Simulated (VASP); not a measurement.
Input of a VASP 6.6.1 run:

INCAR

```
SYSTEM = BN
PREC = Accurate
ENCUT = 600
EDIFF = 1E-6
ISMEAR = 0
SIGMA = 0.1
LREAL = .False.
LASPH = .True.
NELM = 120
ALGO = Normal
ISIF = 2
LWAVE = .False.
LCHARG = .False.
GGA = CA
NBANDS = 16
GGA_COMPAT = .False.
```

File KPOINTS:

```
regular mesh
0
Gamma
  9 9 4
  0 0 0
```

POSCAR

```
BN
1.0
    2.5400000000      0.0000000000      0.0000000000
   -1.2700000000      2.1997045000      0.0000000000
    0.0000000000      0.0000000000      4.2000000000
B N
2 2
Direct
    0.3333333000      0.6666667000      0.0000000000
    0.6666667000      0.3333333000      0.5000000000
    0.3333333000      0.6666667000      0.3770000000
    0.6666667000      0.3333333000      0.8770000000
```

Potentials or basis: VASP PAW LDA potentials, release 64 (B, N).

Command:

```bash
$ cat potpaw_LDA.64/B/POTCAR potpaw_LDA.64/N/POTCAR > POTCAR
$ mpirun -np 1 vasp_std > vasp.out
```

Problem. What does it give for the band gap on the k mesh?

Solution. 5.11 eV (least direct gap 8.27 eV).

Problem. What does it give for the largest force?

Solution. 0.238 eV/Å.

Stress tensor (GPa, compression positive):
```
-6.77  0.00  0.00
 0.00 -6.77  0.00
 0.00  0.00 -6.44
```

Caveat: the cell stands under tension. A k mesh can miss the band edges.

Run time: the LDA single point behind this (4 atoms in its input) needed 10 s of wall time on one MPI rank of Intel Xeon 8481C. The host was shared with other jobs, which can slow a run.
